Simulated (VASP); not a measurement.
# TbZr3H (P4/mmm) in VASP: single point with PBE

Aim: the single point of TbZr3H with PBE.

Everything below comes from runs of VASP 6.6.1. Logs are shortened: lines on timing, memory, paths and dates and some standing lists are left out, and cuts for length are marked.

## Step 1: The cell of the first run

Symmetry: P4/mmm, No. 123, tetragonal system. The conventional cell has a = 5.209 Å, b = 5.209 Å, c = 5.357 Å, α = 90.00°, β = 90.00°, γ = 90.00°. Tb (site symmetry 4/mmm) has 6 Zr at 2.60 to 2.68 Å within 3.4 Å. Within 3.4 Å of Zr (site symmetry mmm) lie 2 Tb at 2.60 Å and 2 H at 2.60 Å. Zr (site symmetry 4/mmm) has 2 Tb at 2.68 Å within 3.5 Å. H (site symmetry 4/mmm) has 4 Zr at 2.60 Å within 3.4 Å.

The cell was generated, and may not be a known phase.

## Step 2: Single point, PBE, collinear spin, ferromagnetic start

INCAR

```
PREC = Accurate
ENCUT = 500
EDIFF = 1E-6
ISMEAR = 0
SIGMA = 0.1
LREAL = False
LASPH = True
NELM = 200
ALGO = Normal
ISIF = 2
LWAVE = False
LCHARG = True
ISPIN = 2
MAGMOM = 0.21 0.24 0.24 0.3 0
LORBIT = 11
LMAXMIX = 6
GGA = PE
LELF = True
LVHAR = True
NBANDS = 35
GGA_COMPAT = False
```

KPOINTS

```
Automatic mesh
0
Gamma
  8 8 8
```

POSCAR

```
TbZr3H
1.0
    5.2088267805      0.0000000000      0.0000000000
    0.0000000000      5.2088267805      0.0000000000
    0.0000000000      0.0000000000      5.3568370285
Tb Zr H
1 3 1
Direct
    0.0000000000      0.0000000000      0.5000000000
    0.5000000000      0.0000000000      0.5000000000
    0.0000000000      0.5000000000      0.5000000000
    0.0000000000      0.0000000000      0.0000000000
    0.5000000000      0.5000000000      0.5000000000
```

Potentials or basis: VASP PAW PBE potentials, release 64 (Tb_3, Zr_sv, H), 4f in core.

Command:

```bash
> cat potpaw_PBE.64/Tb_3/POTCAR potpaw_PBE.64/Zr_sv/POTCAR potpaw_PBE.64/H/POTCAR > POTCAR
> mpirun -np 1 vasp_std > vasp.out
```

OUTCAR:

```text
PREC = Accurate
   ENCUT = 500
   EDIFF = 1E-6
   ISMEAR = 0
   LREAL = False
   LASPH = True
   NELM = 200
   ISIF = 2
   ISPIN = 2
   LORBIT = 11
   GGA = PE

 ion  position               nearest neighbor table
   1  0.000  0.000  0.500-   2 2.60   3 2.60   3 2.60   2 2.60   4 2.68   4 2.68
   2  0.500  0.000  0.500-   1 2.60   1 2.60   3 3.68   3 3.68   3 3.68   3 3.68   4 3.74   4 3.74
                             4 3.74   4 3.74
   3  0.000  0.500  0.500-   1 2.60   1 2.60   2 3.68   2 3.68   2 3.68   2 3.68   4 3.74   4 3.74
                             4 3.74   4 3.74
   4  0.000  0.000  0.000-   1 2.68   1 2.68   3 3.74   2 3.74   2 3.74   3 3.74   3 3.74   3 3.74
                             2 3.74   2 3.74
   5  0.500  0.500  0.500-

  LATTYP: Found a simple tetragonal cell.
 ALAT       =     5.2088267805
 C/A-ratio  =     1.0284152755

  Lattice vectors:

 A1 = (   5.2088267805,   0.0000000000,   0.0000000000)
 A2 = (   0.0000000000,   5.2088267805,   0.0000000000)
 A3 = (   0.0000000000,   0.0000000000,   5.3568370285)

Analysis of symmetry for initial positions (statically):
=====================================================================
 Subroutine PRICEL returns:
 Original cell was already a primitive cell.

 Routine SETGRP: Setting up the symmetry group for a
 simple tetragonal supercell.

 Subroutine GETGRP returns: Found 16 space group operations
 (whereof 16 operations were pure point group operations)
 out of a pool of 16 trial point group operations.

The static configuration has the point symmetry D_4h.

Analysis of symmetry for dynamics (positions and initial velocities):
=====================================================================
 Subroutine PRICEL returns:
 Original cell was already a primitive cell.

 Routine SETGRP: Setting up the symmetry group for a
 simple tetragonal supercell.

 Subroutine GETGRP returns: Found 16 space group operations
 (whereof 16 operations were pure point group operations)
 out of a pool of 16 trial point group operations.

The dynamic configuration has the point symmetry D_4h.

Analysis of structural, dynamic, and magnetic symmetry:
=====================================================================
 Subroutine PRICEL returns:
 Original cell was already a primitive cell.

 Routine SETGRP: Setting up the symmetry group for a
 simple tetragonal supercell.

 Subroutine GETGRP returns: Found 16 space group operations
 (whereof 16 operations were pure point group operations)
 out of a pool of 16 trial point group operations.

The overall configuration has the point symmetry D_4h.

 Subroutine INISYM returns: Found 16 space group operations
 (whereof 16 operations are pure point group operations),
 and found     1 'primitive' translations

----------------------------------------------------------------------------------------

                                     Primitive cell

  volume of cell :     145.3410

  direct lattice vectors                    reciprocal lattice vectors
     5.208826780  0.000000000  0.000000000     0.191981811  0.000000000  0.000000000
     0.000000000  5.208826780  0.000000000     0.000000000  0.191981811  0.000000000
     0.000000000  0.000000000  5.356837029     0.000000000  0.000000000  0.186677324

  length of vectors
     5.208826780  5.208826780  5.356837029     0.191981811  0.191981811  0.186677324

  position of ions in fractional coordinates (direct lattice)
     0.000000000  0.000000000  0.500000000
     0.500000000  0.000000000  0.500000000
     0.000000000  0.500000000  0.500000000
     0.000000000  0.000000000  0.000000000
     0.500000000  0.500000000  0.500000000

  ion indices of the primitive-cell ions
   primitive index   ion index
                 1           1
                 2           2
                 3           3
                 4           4
                 5           5

----------------------------------------------------------------------------------------

[... 25 lines left out ...]
            Coordinates               Weight
  0.000000  0.000000  0.000000      1.000000
  0.125000  0.000000  0.000000      4.000000
  0.250000  0.000000  0.000000      4.000000
  0.375000  0.000000  0.000000      4.000000
  0.500000  0.000000  0.000000      2.000000
  0.125000  0.125000  0.000000      4.000000
[... 16 lines left out ...]
  0.375000  0.125000  0.125000     16.000000
  0.500000  0.125000  0.125000      8.000000
 [... further k-points ...]
   k-points           NKPTS =     75   k-points in BZ     NKDIM =     75   number of bands    NBANDS=     35
   number of dos      NEDOS =    301   number of ions     NIONS =      5
   total plane-waves  NPLWV =  64000
   dimension x,y,z NGX =    40 NGY =   40 NGZ =   40
   dimension x,y,z NGXF=    80 NGYF=   80 NGZF=   80
   ions per type =               1   3   1
   NGX,Y,Z   is equivalent  to a cutoff of  12.77, 12.77, 12.41 a.u.
   NGXF,Y,Z  is equivalent  to a cutoff of  25.53, 25.53, 24.83 a.u.
 SYSTEM =  unknown system
   PREC   = accura    normal or accurate (medium, high low for compatibility)
   ISTART =      0    job   : 0-new  1-cont  2-samecut
   ICHARG =      2    charge: 1-file 2-atom 10-const
   ISPIN  =      2    spin polarized calculation?
   LNONCOLLINEAR =      F non collinear calculations
   LSORBIT =      F    spin-orbit coupling
   LASPH  =      T    aspherical Exc in radial PAW
   ENCUT  =  500.0 eV  36.75 Ry    6.06 a.u.   9.50  9.50  9.77*2*pi/ulx,y,z
   NELM   =    200;   NELMIN=  2; NELMDL= -5     # of ELM steps
   EDIFF  = 0.1E-05   stopping-criterion for ELM
   LREAL  =      F    real-space projection
   EDIFFG = 0.1E-04   stopping-criterion for IOM
   NSW    =      0    number of steps for IOM
   IBRION =     -1    ionic relax: 0-MD 1-quasi-New 2-CG
   NFREE  =      0    steps in history (QN), initial steepest desc. (CG)
   ISIF   =      2    stress and relaxation
   ISYM   =      2    0-nonsym 1-usesym 2-fastsym
   POTIM  = 0.5000    time-step for ionic-motion
   TEBEG  =    0.0;   TEEND  =   0.0 temperature during run
   PSTRESS=    0.0 pullay stress
   NELECT =      46.0000    total number of electrons
   NUPDOWN=      -1.0000    fix difference up-down
   EMIN   =  10.00;   EMAX   =-10.00  energy-range for DOS
   EFERMI =   0.00;   METHOD = LEGACY
   ISMEAR =     0;   SIGMA  =   0.10  broadening in eV -4-tet -1-fermi 0-gaus
   EFERMI_NEDOS =   21; number of points for ismear=-14 and -15
   IALGO  =     38    algorithm
   IMIX   =      4    mixing-type and parameters
     AMIX     =   0.40;   BMIX     =  1.00
     AMIX_MAG =   1.60;   BMIX_MAG =  1.00
  volume/ion in A,a.u.               =      29.07       196.16
  Fermi-wavevector in a.u.,A,eV,Ry     =   1.115659  2.108289 16.935094  1.244694
  Thomas-Fermi vector in A             =   2.252265
   LORBIT       =     11    0 simple, 1 ext, 2 COOP (PROOUT), +10 PAW based schemes
   GGA     = PE    functional components
   LHFCALC =     F    Hartree Fock is set to
   AEXX    =    0.0000 exact exchange contribution
   IVDW    =     0    specifies the selected vdW correction
   LEPSILON=     F    determine dielectric tensor
   LRPA    =     F    only Hartree local field effects (RPA)
 spin polarized calculation
 Gauss-broadening in eV      SIGMA  =   0.10
  energy-cutoff  :      500.00
  volume of cell :      145.34
 maximum number of plane-waves:      3743
 NGX is ok and might be reduce to    40

 number of electron      46.0000000 magnetization       0.0301230

 Free energy of the ion-electron system (eV)
  ---------------------------------------------------
  ext. energy  EPLUGINS =         0.00000000
  ---------------------------------------------------
  free energy    TOTEN  =       -25.58920223 eV

  energy without entropy =      -25.54654162  energy(sigma->0) =      -25.56787193

 E-fermi :   3.7623     XC(G=0):  -8.8730

 val. band max:        3.7608117131   @ k =   0.3750   0.3750   0.2500
 cond. band min:       3.7636167483   @ k =   0.5000   0.3750   0.0000
 fundamental gap:      0.0028050353
 Fermi energy:         3.7623068526

 spin component 1

 k-point     1 :       0.0000    0.0000    0.0000
  band No.  band energies     occupation
      1     -45.7524      1.00000
      2     -45.6219      1.00000
      3     -45.6110      1.00000
      4     -24.0717      1.00000
      5     -24.0717      1.00000
      6     -23.9676      1.00000
[... 901 lines left out ...]
     34       7.4167      0.00000
     35       7.9460      0.00000

 [... further k-points ...]

 spin component 2

 k-point     1 :       0.0000    0.0000    0.0000
  band No.  band energies     occupation
      1     -45.7461      1.00000
      2     -45.6201      1.00000
      3     -45.6092      1.00000
      4     -24.0684      1.00000
      5     -24.0684      1.00000
      6     -23.9584      1.00000
[... 901 lines left out ...]
     34       7.4222      0.00000
     35       7.9502      0.00000

 [... further k-points ...]

------------------------ aborting loop because EDIFF is reached ----------------------------------------

  FORCE on cell =-STRESS in cart. coord.  units (eV):
  Direction    XX          YY          ZZ          XY          YZ          ZX
  --------------------------------------------------------------------------------------
  -------------------------------------------------------------------------------------
  Total        0.6582649      0.6582649      0.4675955      0.0000000     -0.0000000      0.0000000
  in kB        7.2564303      7.2564303      5.1545718      0.0000000     -0.0000000      0.0000000
  external PRESSURE =       6.5558108 kB  Pullay stress =       0.0000000 kB

 VOLUME and BASIS-vectors are now :
 -----------------------------------------------------------------------------
  energy-cutoff  :      500.00
  volume of cell :      145.34
      direct lattice vectors                 reciprocal lattice vectors
     5.208826780  0.000000000  0.000000000     0.191981811  0.000000000  0.000000000
     0.000000000  5.208826780  0.000000000     0.000000000  0.191981811  0.000000000
     0.000000000  0.000000000  5.356837029     0.000000000  0.000000000  0.186677324

 POSITION                                       TOTAL-FORCE (eV/Angst)
 -----------------------------------------------------------------------------------
      0.00000      0.00000      2.67842         0.000000      0.000000      0.000000
      2.60441      0.00000      2.67842         0.000000      0.000000      0.000000
      0.00000      2.60441      2.67842         0.000000      0.000000      0.000000
      0.00000      0.00000      0.00000         0.000000      0.000000      0.000000
      2.60441      2.60441      2.67842         0.000000      0.000000      0.000000
 -----------------------------------------------------------------------------------
    total drift:                               -0.000000      0.000000     -0.000000

  FREE ENERGIE OF THE ION-ELECTRON SYSTEM (eV)
  ---------------------------------------------------
  free  energy   TOTEN  =       -25.5892022320 eV

  energy  without entropy=      -25.5465416234  energy(sigma->0) =      -25.56787193

 total charge

# of ion       s       p       d       tot
------------------------------------------
    1        0.532   6.377   2.647   9.556
    2        2.200   5.918   1.716   9.834
    3        2.200   5.918   1.716   9.834
    4        2.213   5.919   1.631   9.762
    5        0.450   0.004   0.000   0.454
--------------------------------------------------
tot          7.595  24.136   7.710  39.441

 magnetization (x)

# of ion       s       p       d       tot
------------------------------------------
    1        0.001   0.000   0.005   0.007
    2        0.000   0.000   0.003   0.003
    3        0.000   0.000   0.003   0.003
    4        0.000   0.000   0.009   0.010
    5       -0.000   0.000   0.000  -0.000
--------------------------------------------------
tot          0.001   0.001   0.020   0.022
```

Wall time 7.4 min (1 thread of Intel Xeon 6975P-C (Granite Rapids), shared host); peak memory 0.67 GiB.

Results:

| Item | Value |
| --- | --- |
| Free energy | -25.5892 eV |
| Pressure | 0.7 GPa |
| Band gap on the k mesh | zero (filled and empty bands overlap) |
| Net moment | 0.03 μB per cell |
| Valence electrons inside the program's atomic spheres | Tb 9.56; Zr 9.83, 9.76 (each value once); H 0.45 |

Levels at points of the mesh, in eV from the Fermi level:
Spin up:
```tsv
k point	band 19	band 20	band 21	band 22	band 23	band 24	band 25	band 26	band 27	band 28
(0.00, 0.00, 0.00)	-2.44	-2.44	-1.53	-1.28	-0.58	-0.47	1.49	1.60	1.60	2.23
(0.50, 0.00, 0.00)	-1.67	-1.52	-1.30	-0.49	-0.49	0.34	0.41	0.42	1.22	1.37
(0.50, 0.50, 0.00)	-1.26	-1.21	-1.21	-0.03	0.12	0.12	0.12	0.52	0.52	1.13
(0.00, 0.00, 0.50)	-1.60	-1.60	-1.58	-1.36	0.18	0.24	0.42	0.42	1.19	1.52
(0.50, 0.00, 0.50)	-1.37	-1.10	-0.95	-0.42	-0.04	0.13	0.23	0.26	0.94	1.30
(0.50, 0.50, 0.50)	-1.00	-0.89	0.01	0.01	0.15	0.15	0.38	1.28	1.94	1.95
```
Spin down:
```tsv
k point	band 20	band 21	band 22	band 23	band 24	band 25	band 26	band 27
(0.00, 0.00, 0.00)	-2.44	-1.52	-1.27	-0.56	-0.46	1.50	1.60	1.60
(0.50, 0.00, 0.00)	-1.52	-1.29	-0.49	-0.48	0.34	0.41	0.43	1.22
(0.50, 0.50, 0.00)	-1.21	-1.21	-0.03	0.12	0.13	0.13	0.52	0.53
(0.00, 0.00, 0.50)	-1.60	-1.58	-1.36	0.19	0.24	0.42	0.42	1.20
(0.50, 0.00, 0.50)	-1.10	-0.95	-0.41	-0.03	0.13	0.23	0.27	0.94
(0.50, 0.50, 0.50)	-0.88	0.02	0.02	0.16	0.16	0.38	1.29	1.95
```

Caveat: the magnetic or orbital state may not be the lowest; spin-orbit coupling is left out, which moves the levels of the heavy elements; the 4f electrons are frozen in the core, so they carry no moment and show no levels.
